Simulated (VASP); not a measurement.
# HfB2 (P1) in VASP: relaxation of cell and atoms with PBE

Aim: the relaxation of cell and atoms of HfB2 with PBE.

Everything below comes from runs of VASP 6.6.1. Logs are shortened: lines on timing, memory, paths and dates and some standing lists are left out, and cuts for length are marked.

## 1. The cell of the first run

The typed cell holds 6 atoms: a = 3.163 Å, b = 3.453 Å, c = 5.519 Å, α = 88.94°, β = 90.48°, γ = 90.39°.

## 2. Relaxation of cell and atoms, PBE

Input file INCAR:

```
PREC     = Accurate       # precision mode
ENCUT    = 600            # plane-wave cutoff, eV
EDIFF    = 1E-6           # SCF threshold, eV
ISMEAR   = 0              # smearing method
SIGMA    = 0.2            # smearing width, eV
LREAL    = False          # projectors in reciprocal space
LASPH    = True           # aspherical terms in the spheres
NELM     = 60             # most SCF steps
ALGO     = Normal         # electronic algorithm
ISIF     = 3              # what is computed and relaxed
LWAVE    = False          # write WAVECAR
LCHARG   = False          # write CHGCAR
GGA      = PE             # functional
IBRION   = 2              # ionic algorithm
NSW      = 80             # ionic steps
EDIFFG   = -0.025         # ionic threshold
```

Input file KPOINTS:

```
regular mesh
0
Gamma
  8 6 4
```

Input file POSCAR:

```
HfB2
1.0
   -1.5927537955      2.7323529427     -0.0107149125
    0.0337771293      0.0057950884      3.4526566558
    4.7903589810      2.7393374804      0.0502662034
Hf B
2 4
Direct
    0.3846644452      0.0217420701      0.4746123103
    0.0883464909     -0.0011609782      0.0016270340
    0.4652075220      0.5050253880      0.1962247083
    0.0552889252      0.4479075738      0.6325996244
    0.0126418438      0.5141786492      0.3705312362
    0.4938507729      0.5123072971      0.8244050868
```

Potentials or basis: VASP PAW PBE potentials, release 64 (Hf_pv, B).

Started as:

```sh
$ cat potpaw_PBE.64/Hf_pv/POTCAR potpaw_PBE.64/B/POTCAR > POTCAR
$ mpirun -np 1 vasp_std > vasp.out
```

OUTCAR:

```text
PREC = Accurate
   ENCUT = 600
   EDIFF = 1E-6
   ISMEAR = 0
   LREAL = False
   LASPH = True
   NELM = 60
   ISIF = 3
   GGA = PE
   IBRION = 2
   NSW = 80
   EDIFFG = -0.025

 ion  position               nearest neighbor table
   1  0.385  0.022  0.475-   4 2.02   5 2.14   5 2.19   3 2.26   4 2.39   3 2.39   6 2.61   6 2.61
                             5 2.66   4 2.72   5 2.73   2 2.77   2 3.06   2 3.45   2 3.65
   2  0.088  0.999  0.002-   3 2.33   6 2.35   3 2.38   6 2.38   4 2.54   5 2.62   6 2.70   5 2.74
                             6 2.75   1 2.77   3 2.80   4 2.81   3 2.87   1 3.06   1 3.45   1 3.65
   3  0.465  0.505  0.196-   5 1.73   5 1.97   6 2.05   1 2.26   2 2.33   2 2.38   1 2.39   2 2.80
                             2 2.87
   4  0.055  0.448  0.633-   5 1.47   6 1.75   1 2.02   6 2.09   1 2.39   2 2.54   1 2.72   2 2.81

   5  0.013  0.514  0.371-   4 1.47   3 1.73   3 1.97   1 2.14   1 2.19   2 2.62   1 2.66   1 2.73
                             2 2.74
   6  0.494  0.512  0.824-   4 1.75   3 2.05   4 2.09   2 2.35   2 2.38   1 2.61   1 2.61   2 2.70
                             2 2.75

  LATTYP: Found a triclinic cell.
 ALAT       =     5.5185175264
 B/A-ratio  =     0.6256801248
 C/A-ratio  =     0.5731085555
 COS(alpha) =     0.0068642270
 COS(beta)  =     0.0083401315
 COS(gamma) =     0.0184329948

  Lattice vectors:

 A1 = (   4.7903589810,   2.7393374804,   0.0502662034)
 A2 = (   0.0337771293,   0.0057950884,   3.4526566558)
 A3 = (   1.5927537955,  -2.7323529427,   0.0107149125)

Analysis of symmetry for initial positions (statically):
=====================================================================
 Subroutine PRICEL returns:
 Original cell was already a primitive cell.

 Routine SETGRP: Setting up the symmetry group for a
 triclinic supercell.

 Subroutine GETGRP returns: Found  1 space group operations
 (whereof  1 operations were pure point group operations)
 out of a pool of  2 trial point group operations.

The static configuration has the point symmetry C_1 .

Analysis of symmetry for dynamics (positions and initial velocities):
=====================================================================
 Subroutine PRICEL returns:
 Original cell was already a primitive cell.

 Routine SETGRP: Setting up the symmetry group for a
 triclinic supercell.

 Subroutine GETGRP returns: Found  1 space group operations
 (whereof  1 operations were pure point group operations)
 out of a pool of  2 trial point group operations.

The dynamic configuration has the point symmetry C_1 .

 Subroutine INISYM returns: Found  1 space group operations
 (whereof  1 operations are pure point group operations),
 and found     1 'primitive' translations

----------------------------------------------------------------------------------------

                                     Primitive cell

  volume of cell :      60.2501

  direct lattice vectors                    reciprocal lattice vectors
    -1.592753795  2.732352943 -0.010714912    -0.156973994  0.274485255  0.001074959
     0.033777129  0.005795088  3.452656656    -0.002766746 -0.000476902  0.289659910
     4.790358981  2.739337480  0.050266203     0.156579607  0.091267386 -0.001684996

  length of vectors
     3.162709608  3.452826735  5.518517526     0.316202697  0.289673516  0.181244995

  position of ions in fractional coordinates (direct lattice)
     0.384664445  0.021742070  0.474612310
     0.088346491  0.998839022  0.001627034
     0.465207522  0.505025388  0.196224708
     0.055288925  0.447907574  0.632599624
     0.012641844  0.514178649  0.370531236
     0.493850773  0.512307297  0.824405087

  ion indices of the primitive-cell ions
   primitive index   ion index
                 1           1
                 2           2
                 3           3
                 4           4
                 5           5
                 6           6

----------------------------------------------------------------------------------------

 KPOINTS: regular mesh

Automatic generation of k-mesh.
 Grid dimensions read from file:
 generate k-points for:    8    6    4

 Generating k-lattice:

  Cartesian coordinates                     Fractional coordinates (reciprocal lattice)
    -0.019621749  0.034310657  0.000134370     0.125000000  0.000000000  0.000000000
    -0.000461124 -0.000079484  0.048276652     0.000000000  0.166666667  0.000000000
     0.039144902  0.022816846 -0.000421249     0.000000000  0.000000000  0.250000000

  Length of vectors
     0.039525337  0.048278919  0.045311249

  Shift w.r.t. Gamma in fractional coordinates (k-lattice)
     0.000000000  0.000000000  0.000000000

 Subroutine IBZKPT returns following result:
 ===========================================

 Found    100 irreducible k-points:

 Following reciprocal coordinates:
            Coordinates               Weight
  0.000000  0.000000  0.000000      1.000000
  0.125000  0.000000 -0.000000      2.000000
  0.250000  0.000000 -0.000000      2.000000
  0.375000  0.000000 -0.000000      2.000000
  0.500000  0.000000 -0.000000      1.000000
 -0.000000  0.166667  0.000000      2.000000
[... 16 lines left out ...]
  0.125000  0.500000 -0.000000      2.000000
  0.250000  0.500000 -0.000000      2.000000
 [... further k-points ...]
   k-points           NKPTS =    100   k-points in BZ     NKDIM =    100   number of bands    NBANDS=     20
   number of dos      NEDOS =    301   number of ions     NIONS =      6
   total plane-waves  NPLWV =  37632
   dimension x,y,z NGX =    28 NGY =   28 NGZ =   48
   dimension x,y,z NGXF=    56 NGYF=   56 NGZF=   96
   ions per type =               2   4
   NGX,Y,Z   is equivalent  to a cutoff of  14.72, 13.48, 14.46 a.u.
   NGXF,Y,Z  is equivalent  to a cutoff of  29.44, 26.96, 28.92 a.u.
 SYSTEM =  unknown system
   PREC   = accura    normal or accurate (medium, high low for compatibility)
   ISTART =      0    job   : 0-new  1-cont  2-samecut
   ICHARG =      2    charge: 1-file 2-atom 10-const
   ISPIN  =      1    spin polarized calculation?
   LNONCOLLINEAR =      F non collinear calculations
   LSORBIT =      F    spin-orbit coupling
   LASPH  =      T    aspherical Exc in radial PAW
   ENCUT  =  600.0 eV  44.10 Ry    6.64 a.u.   6.32  6.90 11.02*2*pi/ulx,y,z
   NELM   =     60;   NELMIN=  2; NELMDL= -5     # of ELM steps
   EDIFF  = 0.1E-05   stopping-criterion for ELM
   LREAL  =      F    real-space projection
   EDIFFG = -.3E-01   stopping-criterion for IOM
   NSW    =     80    number of steps for IOM
   IBRION =      2    ionic relax: 0-MD 1-quasi-New 2-CG
   NFREE  =      1    steps in history (QN), initial steepest desc. (CG)
   ISIF   =      3    stress and relaxation
   ISYM   =      2    0-nonsym 1-usesym 2-fastsym
   POTIM  = 0.5000    time-step for ionic-motion
   TEBEG  =    0.0;   TEEND  =   0.0 temperature during run
   PSTRESS=    0.0 pullay stress
   NELECT =      32.0000    total number of electrons
   NUPDOWN=      -1.0000    fix difference up-down
   EMIN   =  10.00;   EMAX   =-10.00  energy-range for DOS
   EFERMI =   0.00;   METHOD = LEGACY
   ISMEAR =     0;   SIGMA  =   0.20  broadening in eV -4-tet -1-fermi 0-gaus
   EFERMI_NEDOS =   21; number of points for ismear=-14 and -15
   IALGO  =     38    algorithm
   IMIX   =      4    mixing-type and parameters
     AMIX     =   0.40;   BMIX     =  1.00
     AMIX_MAG =   1.60;   BMIX_MAG =  1.00
  volume/ion in A,a.u.               =      10.04        67.76
  Fermi-wavevector in a.u.,A,eV,Ry     =   1.325782  2.505365 23.914942  1.757699
  Thomas-Fermi vector in A             =   2.455218
   LORBIT       =      0    0 simple, 1 ext, 2 COOP (PROOUT), +10 PAW based schemes
   GGA     = PE    functional components
   LHFCALC =     F    Hartree Fock is set to
   AEXX    =    0.0000 exact exchange contribution
   IVDW    =     0    specifies the selected vdW correction
   LEPSILON=     F    determine dielectric tensor
   LRPA    =     F    only Hartree local field effects (RPA)
 conjugate gradient relaxation of ions
 non-spin polarized calculation
 Gauss-broadening in eV      SIGMA  =   0.20
  energy-cutoff  :      600.00
  volume of cell :       60.25
 maximum number of plane-waves:      2024
 NGX is ok and might be reduce to    28

--------------------------------------- Ionic step        1  -------------------------------------------

 number of electron      32.0000000 magnetization

 Free energy of the ion-electron system (eV)
  ---------------------------------------------------
  ext. energy  EPLUGINS =         0.00000000
  ---------------------------------------------------
  free energy    TOTEN  =       -47.83925132 eV

  energy without entropy =      -47.82208104  energy(sigma->0) =      -47.83066618

------------------------ aborting loop because EDIFF is reached ----------------------------------------

  FORCE on cell =-STRESS in cart. coord.  units (eV):
  Direction    XX          YY          ZZ          XY          YZ          ZX
  --------------------------------------------------------------------------------------
  -------------------------------------------------------------------------------------
  Total        8.5625434      8.3421616     13.7802930      2.6034104     -3.7874873      0.9811040
  in kB      227.6960617    221.8356459    366.4470117     69.2301654   -100.7172633     26.0896205
  external PRESSURE =     271.9929064 kB  Pullay stress =       0.0000000 kB
[... 101 lines left out ...]
  FREE ENERGIE OF THE ION-ELECTRON SYSTEM (eV)
  ---------------------------------------------------
  free  energy   TOTEN  =       -51.4846128982 eV

  energy  without entropy=      -51.4752914008  energy(sigma->0) =      -51.47995215

[... ionic steps 4 to 12 ...]

--------------------------------------- Ionic step       13  -------------------------------------------

 number of electron      31.9999997 magnetization

------------------------ aborting loop because EDIFF is reached ----------------------------------------
[... 75 lines left out ...]
--------------------------------------- Ionic step       15  -------------------------------------------

 number of electron      31.9999997 magnetization

 Free energy of the ion-electron system (eV)
  ---------------------------------------------------
  ext. energy  EPLUGINS =         0.00000000
  ---------------------------------------------------
  free energy    TOTEN  =       -52.80819413 eV

  energy without entropy =      -52.79723919  energy(sigma->0) =      -52.80271666

 E-fermi :   7.6438     XC(G=0): -12.5769

 val. band max:        7.5948165541   @ k =   0.3750   0.1667  -0.0000
 cond. band min:       7.7104299830   @ k =   0.1250   0.5000  -0.0000
 fundamental gap:      0.1156134289
 Fermi energy:         7.6437700435

 k-point     1 :       0.0000    0.0000    0.0000
  band No.  band energies     occupation
      1     -23.2684      2.00000
      2     -23.0166      2.00000
      3     -22.8859      2.00000
      4     -22.6928      2.00000
      5     -22.5200      2.00000
      6     -22.5199      2.00000
[... 541 lines left out ...]
     19      10.7124      0.00000
     20      10.9737      0.00000

 [... further k-points ...]

------------------------ aborting loop because EDIFF is reached ----------------------------------------

  FORCE on cell =-STRESS in cart. coord.  units (eV):
  Direction    XX          YY          ZZ          XY          YZ          ZX
  --------------------------------------------------------------------------------------
  -------------------------------------------------------------------------------------
  Total       -0.0152674     -0.0251736     -0.0198194     -0.0085934      0.0057468     -0.0057819
  in kB       -0.4098992     -0.6758621     -0.5321117     -0.2307161      0.1542908     -0.1552329
  external PRESSURE =      -0.5392910 kB  Pullay stress =       0.0000000 kB
[... 21 lines left out ...]
  FREE ENERGIE OF THE ION-ELECTRON SYSTEM (eV)
  ---------------------------------------------------
  free  energy   TOTEN  =       -52.8081941263 eV

  energy  without entropy=      -52.7972391923  energy(sigma->0) =      -52.80271666

 reached required accuracy - stopping structural energy minimisation
```

Wall time 19 min (1 thread of Intel Xeon Platinum 8488C (Sapphire Rapids), shared host); peak memory 0.29 GiB.

Results:

* Free energy: -52.8082 eV
* Relaxed volume: 9.95 Å³/atom
* Relaxed cell: a = 3.141 Å, b = 3.487 Å, c = 5.449 Å, α = 90.00°, β = 89.99°, γ = 90.01°
* Space group after relaxing (to 0.1 Å): P6/mmm (No. 191)
* Energy gained by relaxing: 828.2 meV/atom
* Ionic steps: 15
* Pressure after relaxing: -0.1 GPa
* Largest force after relaxing: 0.006 eV/Å
* Band gap on the k mesh: zero (bands 16 and 17 overlap by 1.23 eV)

Forces on the atoms (eV/Å):
```
Hf   0.004 -0.001  0.003
Hf   0.000  0.003  0.000
B   -0.001  0.001 -0.002
B   -0.001  0.001  0.000
B   -0.003  0.002  0.002
B    0.001 -0.005 -0.003
```

Step by step:
```tsv
step	energy change (eV)	largest force (eV/Å)	pressure (GPa)	volume (Å³)
1	0.0000	10.4632	27.20	60.25
2	-1.8331	1.9947	-31.11	76.24
3	-3.6454	2.1465	-20.42	67.57
4	-3.6543	2.2915	-19.57	67.28
5	-4.6537	1.8107	9.00	58.10
6	-4.6879	1.5787	3.32	59.33
7	-4.9351	0.5542	1.10	59.45
8	-4.9361	0.5814	1.05	59.46
9	-4.9631	0.1991	-1.22	59.96
10	-4.9633	0.2072	-1.44	60.01
11	-4.9673	0.1322	1.02	59.43
12	-4.9677	0.1452	0.48	59.55
13	-4.9688	0.0290	0.02	59.66
14	-4.9688	0.0267	0.00	59.67
15	-4.9689	0.0064	-0.05	59.68
```

Final structure:
```
Hf B
1.0
    -1.57009    2.71987   -0.00127
    -0.00073    0.00078    3.48743
     4.71862    2.72447    0.00058
Hf B
2 4
Cartesian
  1.5733 2.7230 3.4869
  3.1485 5.4442 -0.0006
  0.0004 1.8138 1.7433
  3.1446 1.8163 1.7440
  0.0034 3.6287 1.7424
  3.1474 3.6315 1.7439
```

Levels at points of the mesh, in eV from the Fermi level:
```
           k point  band 13  band 14  band 15  band 16  band 17  band 18  band 19  band 20
(0.00, 0.00, 0.00)    -2.90    -2.87    -2.85    -2.80     2.09     2.71     4.00     4.00
(0.50, 0.00, 0.00)    -3.60    -3.60    -0.76    -0.76     0.40     0.41     1.11     1.11
(0.00, 0.50, 0.00)    -2.69    -1.21    -1.18     0.32     0.32     0.98     1.01     2.19
(0.50, 0.50, 0.00)    -4.10    -4.10    -3.04    -3.04     4.16     4.16     5.51     5.51
(0.00, 0.00, 0.50)    -3.06    -3.06    -2.26    -2.26     2.06     2.06     3.29     3.29
(0.50, 0.00, 0.50)    -3.44    -3.44    -2.86    -2.86     2.09     2.09     2.70     2.70
(0.00, 0.50, 0.50)    -3.82    -3.82    -1.74    -1.74     2.74     2.74     2.84     2.84
(0.50, 0.50, 0.50)    -4.70    -4.70    -2.68    -2.68     3.96     3.96     4.11     4.11
```

Caveat: spin-orbit coupling is left out, which moves the levels of the heavy elements.

The gap in the log of VASP goes by the Fermi energy; the results here count the filled bands.